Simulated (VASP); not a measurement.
# MoS2 in VASP: notebook

MoS2 is run at these levels: PBE+D3(BJ); tasks: single point.

Everything below comes from runs of VASP 6.6.1. Logs are shortened: lines on timing, memory, paths and dates and some standing lists are left out, and cuts for length are marked.

### Step 1. The cell of the first run

The cell holds a slab with vacuum, 3 atoms: a = 3.187 Å, b = 3.187 Å, c = 32.000 Å, α = 90.00°, β = 90.00°, γ = 120.00°.

### Step 2. Single point, PBE+D3(BJ)

INCAR

```
SYSTEM = MoS2
PREC = Accurate ; ENCUT = 400
EDIFF = 1E-6 ; ISMEAR = 0
SIGMA = 0.1 ; LREAL = .FALSE.
LASPH = .TRUE. ; NELM = 120
ALGO = Normal ; ISIF = 2
LWAVE = .FALSE. ; LCHARG = .FALSE.
LDIPOL = .TRUE. ; IDIPOL = 3
DIPOL = 0.5 0.5 0.500 ; GGA = PE
IVDW = 12 ; NBANDS = 20
GGA_COMPAT = .FALSE. ; NELMDL = -8
```

KPOINTS

```
regular mesh
0
G
  15 15 1
  0 0 0
```

POSCAR

```
MoS2
1.0
    3.1870000000      0.0000000000      0.0000000000
   -1.5935000000      2.7600229619      0.0000000000
    0.0000000000      0.0000000000     32.0000000000
Mo S
1 2
Direct
    0.0000000000      0.0000000000      0.5000000000
    0.3333333333      0.6666666667      0.5513906250
    0.6666666667      0.3333333333      0.4486093750
```

Potentials or basis: VASP PAW PBE potentials, release 64 (Mo_sv, S).

The run is started by

```console
$ cat potpaw_PBE.64/Mo_sv/POTCAR potpaw_PBE.64/S/POTCAR > POTCAR
$ mpirun -np 1 vasp_std > vasp.out
```

OUTCAR:

```text
SYSTEM = MoS2
   PREC = Accurate
   ENCUT = 400
   EDIFF = 1E-6
   ISMEAR = 0
   LREAL = .FALSE.
   LASPH = .TRUE.
   NELM = 120
   ISIF = 2
   GGA = PE
   IVDW = 12
   NELMDL = -8
 IVDW          = 12

 ion  position               nearest neighbor table
   1  0.000  0.000  0.500-   2 2.47   3 2.47   3 2.47   2 2.47   3 2.47   2 2.47
   2  0.333  0.667  0.551-   1 2.47   1 2.47   1 2.47
   3  0.667  0.333  0.449-   1 2.47   1 2.47   1 2.47

  LATTYP: Found a hexagonal cell.
 ALAT       =     3.1870000000
 C/A-ratio  =    10.0407907123

  Lattice vectors:

 A1 = (   3.1870000000,   0.0000000000,   0.0000000000)
 A2 = (  -1.5935000000,   2.7600229619,   0.0000000000)
 A3 = (   0.0000000000,   0.0000000000,  32.0000000000)

Analysis of symmetry for initial positions (statically):
=====================================================================
 Subroutine PRICEL returns:
 Original cell was already a primitive cell.

 Routine SETGRP: Setting up the symmetry group for a
 hexagonal supercell.

 Subroutine GETGRP returns: Found 12 space group operations
 (whereof 12 operations were pure point group operations)
 out of a pool of 24 trial point group operations.

The static configuration has the point symmetry D_3d.

Analysis of symmetry for dynamics (positions and initial velocities):
=====================================================================
 Subroutine PRICEL returns:
 Original cell was already a primitive cell.

 Routine SETGRP: Setting up the symmetry group for a
 hexagonal supercell.

 Subroutine GETGRP returns: Found 12 space group operations
 (whereof 12 operations were pure point group operations)
 out of a pool of 24 trial point group operations.

The dynamic configuration has the point symmetry D_3d.

 Subroutine INISYM returns: Found 12 space group operations
 (whereof 12 operations are pure point group operations),
 and found     1 'primitive' translations

----------------------------------------------------------------------------------------

                                     Primitive cell

  volume of cell :     281.4782

  direct lattice vectors                    reciprocal lattice vectors
     3.187000000  0.000000000  0.000000000     0.313774710  0.181157913  0.000000000
    -1.593500000  2.760022962  0.000000000     0.000000000  0.362315826  0.000000000
[... 92 lines left out ...]
   NFREE  =      0    steps in history (QN), initial steepest desc. (CG)
   ISIF   =      2    stress and relaxation
   ISYM   =      2    0-nonsym 1-usesym 2-fastsym
   POTIM  = 0.5000    time-step for ionic-motion
   TEBEG  =    0.0;   TEEND  =   0.0 temperature during run
   PSTRESS=    0.0 pullay stress
   NELECT =      26.0000    total number of electrons
   NUPDOWN=      -1.0000    fix difference up-down
   EMIN   =  10.00;   EMAX   =-10.00  energy-range for DOS
   EFERMI =   0.00;   METHOD = LEGACY
   ISMEAR =     0;   SIGMA  =   0.10  broadening in eV -4-tet -1-fermi 0-gaus
   EFERMI_NEDOS =   21; number of points for ismear=-14 and -15
   IALGO  =     38    algorithm
   IMIX   =      4    mixing-type and parameters
     AMIX     =   0.40;   BMIX     =  1.00
     AMIX_MAG =   1.60;   BMIX_MAG =  1.00
  volume/ion in A,a.u.               =      93.83       633.17
  Fermi-wavevector in a.u.,A,eV,Ry     =   0.740033  1.398459  7.451213  0.547649
  Thomas-Fermi vector in A             =   1.834338
   LORBIT       =      0    0 simple, 1 ext, 2 COOP (PROOUT), +10 PAW based schemes
   GGA     = PE    functional components
   LHFCALC =     F    Hartree Fock is set to
   AEXX    =    0.0000 exact exchange contribution
   IVDW    =    12    specifies the selected vdW correction
   LEPSILON=     F    determine dielectric tensor
   LRPA    =     F    only Hartree local field effects (RPA)
 non-spin polarized calculation
 Gauss-broadening in eV      SIGMA  =   0.10
  energy-cutoff  :      400.00
  volume of cell :      281.48
 maximum number of plane-waves:      5155
 NGX is ok and might be reduce to    24
   NGX = 11   NGY = 11   NGZ =105

 dipolmoment           0.000000      0.000000      0.000000 electrons x Angstroem

 number of electron      26.0000000 magnetization

 dipolmoment           0.000000      0.000000     -0.000000 electrons x Angstroem

 Free energy of the ion-electron system (eV)
  ---------------------------------------------------
  ext. energy  EPLUGINS =         0.00000000
  ---------------------------------------------------
  free energy    TOTEN  =       -20.96548005 eV

  energy without entropy =      -20.95525862  energy(sigma->0) =      -20.96036933

 E-fermi :  -2.6748     XC(G=0):  -2.4531

 val. band max:       -2.6891753297   @ k =   0.3333   0.2667   0.0000
 cond. band min:      -2.6491521558   @ k =   0.0667   0.0000   0.0000
 fundamental gap:      0.0400231739
 Fermi energy:        -2.6748276585

 k-point     1 :       0.0000    0.0000    0.0000
  band No.  band energies     occupation
      1     -64.4918      2.00000
      2     -38.5277      2.00000
      3     -38.4428      2.00000
      4     -38.4428      2.00000
      5     -17.3017      2.00000
      6     -16.3193      2.00000
[... 541 lines left out ...]
     19       3.9607      0.00000
     20       5.8034      0.00000

 [... further k-points ...]

------------------------ aborting loop because EDIFF is reached ----------------------------------------

 vacuum level on the upper side and lower side of the slab       (xc-potential included)        -0.008        -0.008

 Edisp (eV)   -0.92343

 E8    (eV) :    -0.4001

  FORCE on cell =-STRESS in cart. coord.  units (eV):
  Direction    XX          YY          ZZ          XY          YZ          ZX
  --------------------------------------------------------------------------------------
  -------------------------------------------------------------------------------------
  Total      -2.35248    -2.35248    -3.02838    -0.00000     0.00000     0.00000
  in kB     -13.39033   -13.39033   -17.23760    -0.00000     0.00000     0.00000
  external pressure =      -14.67 kB  Pullay stress =        0.00 kB

 VOLUME and BASIS-vectors are now :
 -----------------------------------------------------------------------------
  energy-cutoff  :      400.00
  volume of cell :      281.48
      direct lattice vectors                 reciprocal lattice vectors
     3.187000000  0.000000000  0.000000000     0.313774710  0.181157913  0.000000000
    -1.593500000  2.760022962  0.000000000     0.000000000  0.362315826  0.000000000
     0.000000000  0.000000000 32.000000000     0.000000000  0.000000000  0.031250000

 POSITION                                       TOTAL-FORCE (eV/Angst)
 -----------------------------------------------------------------------------------
      0.00000      0.00000     16.00000         0.000000     -0.000000      0.000000
     -0.00000      1.84002     17.64450        -0.000000      0.000000     -0.883629
      1.59350      0.92001     14.35550         0.000000     -0.000000      0.883629
 -----------------------------------------------------------------------------------
    total drift:                               -0.000000     -0.000000     -0.000000

  FREE ENERGIE OF THE ION-ELECTRON SYSTEM (eV)
  ---------------------------------------------------
  free  energy   TOTEN  =       -21.8889068334 eV

  energy  without entropy=      -21.8786854098  energy(sigma->0) =      -21.88379612

 vacuum level on the upper side and lower side of the slab         2.433         2.433
```

OSZICAR:

```text
N       E                     dE             d eps       ncg     rms          rms(c)
DAV:   1     0.131872905932E+03    0.13187E+03   -0.11524E+04  1512   0.785E+02
DAV:   2    -0.101299175454E+02   -0.14200E+03   -0.13865E+03  1572   0.186E+02
DAV:   3    -0.225237564128E+02   -0.12394E+02   -0.12276E+02  1480   0.508E+01
[... 18 lines left out ...]
DAV:  22    -0.209654686707E+02   -0.10021E-04   -0.13650E-07   972   0.141E-03    0.468E-04
DAV:  23    -0.209654769166E+02   -0.82459E-05   -0.24907E-07   936   0.146E-03    0.287E-04
DAV:  24    -0.209654784627E+02   -0.15461E-05   -0.26901E-08   896   0.571E-04    0.122E-04
DAV:  25    -0.209654795908E+02   -0.11281E-05   -0.27366E-08   788   0.438E-04    0.869E-05
DAV:  26    -0.209654800454E+02   -0.45457E-06   -0.88046E-09   812   0.272E-04
   1 F= -.21888907E+02 E0= -.21883796E+02  d E =-.102214E-01
```

stdout:

```text
POSCAR found type information on POSCAR MoS
 POSCAR found :  2 types and       3 ions
 scaLAPACK will be used
 LDA part: xc-table for (Slater+PW92), standard interpolation
 POSCAR, INCAR and KPOINTS ok, starting setup
 FFT: planning ... GRIDC
 FFT: planning ... GRID_SOFT
 FFT: planning ... GRID
 WAVECAR not read
 entering main loop
```

Wall time 3.3 min (1 thread of Intel Xeon (Emerald Rapids), shared host); peak memory 0.36 GiB.

Results:

```
Free energy                : -21.8889 eV
Largest force              : 0.884 eV/Å
Band gap on the k mesh     : zero (bands 13 and 14 overlap by 0.47 eV)
Dispersion energy per atom : -0.308 eV
```

Forces on the atoms (eV/Å):
```
Mo   0.000  0.000  0.000
S    0.000  0.000 -0.884
S    0.000  0.000  0.884
```

### Step 3. Single point, PBE+D3(BJ)

This run uses another cell than the first one.

INCAR

```
ALGO     = Normal         # electronic algorithm
DIPOL    = 0.5 0.5 0.500
EDIFF    = 1E-6           # SCF threshold, eV
ENCUT    = 400            # plane-wave cutoff, eV
GGA      = PE             # functional
GGA_COMPAT= False        
IDIPOL   = 3            
ISIF     = 2              # what is computed and relaxed
ISMEAR   = 0              # smearing method
IVDW     = 12             # dispersion correction
LASPH    = True           # aspherical terms in the spheres
LCHARG   = False          # write CHGCAR
LDIPOL   = True         
LREAL    = False          # projectors in reciprocal space
LWAVE    = False          # write WAVECAR
NBANDS   = 20             # bands
NELM     = 120            # most SCF steps
NELMDL   = -8           
PREC     = Accurate       # precision mode
SIGMA    = 0.1            # smearing width, eV
```

KPOINTS

```
k-points
0
Gamma
  15 15 1
```

POSCAR

```
MoS2
1.0
    3.2920000000      0.0000000000      0.0000000000
   -1.6460000000      2.8509556293      0.0000000000
    0.0000000000      0.0000000000     32.0000000000
Mo S
1 2
Direct
    0.0000000000      0.0000000000      0.5000000000
    0.3333333333      0.6666666667      0.5513906250
    0.6666666667      0.3333333333      0.4486093750
```

Potentials or basis: VASP PAW PBE potentials, release 64 (Mo_sv, S).

The run is started by

```console
$ cat potpaw_PBE.64/Mo_sv/POTCAR potpaw_PBE.64/S/POTCAR > POTCAR
$ mpirun -np 1 vasp_std > vasp.out
```

Run time: 3.6 min. Hardware: 1 thread of Intel Xeon 8481C, shared host; peak memory 0.37 GiB.

The run converged. Its results:

| Quantity | Value |
| --- | --- |
| Free energy | -21.6643 eV |
| Largest force | 1.514 eV/Å |
| Band gap on the k mesh | zero (bands 13 and 14 overlap by 0.68 eV) |
| Dispersion energy per atom | -0.288 eV |

Forces in eV/Å, atoms in the order of the input:
```
Mo   0.000  0.000  0.000
S    0.000  0.000 -1.514
S    0.000  0.000  1.514
```

Levels at points of the mesh, in eV from the Fermi level:
| k point | band 9 | band 10 | band 11 | band 12 | band 13 | band 14 | band 15 | band 16 | band 17 | band 18 |
| --- | --- | --- | --- | --- | --- | --- | --- | --- | --- | --- |
| (0.00, 0.00, 0.00) | -3.41 | -2.70 | -0.82 | -0.78 | -0.78 | -0.28 | -0.28 | 2.75 | 2.75 | 4.56 |

The gap in the log of VASP goes by the Fermi energy; the results here count the filled bands.